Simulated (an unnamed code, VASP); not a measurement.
## Two plane-wave programs on LiH

```
Li H
1.0
    -0.05979    2.00299    2.00299
     2.00299   -0.05979    2.00299
     1.94321    1.94321    0.00000
Li H
1 1
Direct
  0.00000 0.00000 0.00000
  0.50000 0.50000 0.50000
```

Change from the starting cell: shear_xy strain -6.0%.

Alike in both runs: task single point; functional HSE06; k mesh 8 × 8 × 8; no spin polarisation.

|  | VASP | unnamed code |
| --- | --- | --- |
| version | VASP 6.6.1 | unnamed code |
| potentials or method | VASP PAW PBE potentials, release 64 (Li_sv, H) | plane waves, PAW |
| plane-wave cutoff (eV) | 650 | 420 |
| occupations | gaussian, width 0.01 eV | fixed |
| valence electrons in the cell | 4 | 4 |

|  | VASP | unnamed code | unnamed code less VASP |
| --- | --- | --- | --- |
| gap on the k mesh at the Fermi level (eV) | 3.94 | 3.94 | +0.001 |
| pressure (GPa) | -0.8 | -0.5 | +0.31 |
| traceless stress, the component that is largest in VASP (GPa) | 3.02 | 3.03 | +0.005 |

The unnamed code's warnings: stress exchange threshold loose, stress scf threshold loose.

Time and hardware:

|  | VASP | unnamed code |
| --- | --- | --- |
| wall time | not given | 15 s |
| run on | 1 core | 4 threads |
| processor | Intel Xeon 8259CL | not recorded |
| launch command | `mpirun -np 1 vasp_std > vasp.out` | `dft run input.yaml --threads 4 --pin off --max-ram 3686MiB --backend cpu --events-out ev --progress --plain --runs-dir out` |

Each time is that of a single run on a shared host, so it is rough. A run may also have computed things that aren't shown. The unnamed code was a development build.
